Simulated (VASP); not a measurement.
Runs of VASP 6.6.1 on Fe. The structure is that of space group Fm-3m (No. 225), or close to it. The cells are those of the table. 

```csv
cell,k mesh,cutoff (eV),gap on the mesh (eV),pressure (GPa)
"a = 2.413 Å, angles 60.0°, 1 atom",26 × 26 × 26,520,none,0.6
"a = 2.413 Å, angles 60.0°, 1 atom",18 × 18 × 18,520,none,0.6
"a = 2.413 Å, angles 60.0°, 1 atom",8 × 8 × 8,660,none,(a)
"a = 2.476 Å, angles 60.0°, 1 atom",18 × 18 × 18,520,none,-19.7
"a = 2.312 Å, angles 60.0°, 1 atom",18 × 18 × 18,520,none,54.6
```

Alike in all rows: task single point; level r2SCAN; potentials or basis VASP PAW PBE potentials, release 64 (Fe); no spin polarisation; smearing fermi-dirac 0.1 eV.

Task: Fill in the values left out.

Result: (a) 0.0.

Caveats: some runs use coarse meshes; the PAW data sets were made with another functional, which shifts forces and pressure a little; the run has no spin polarisation.

A gap of «none» marks levels without a gap at the run's occupations.

Timing: 5 timed runs behind this (r2SCAN single point) took 16 to 90 s of wall time each (median 37 s), on one MPI rank of Intel Xeon Platinum 8259CL (Skylake/Cascade Lake) or Intel Xeon Platinum 8488C (Sapphire Rapids). Launch command: `mpirun -np 1 vasp_std > vasp.out`. The hosts were shared with other jobs.
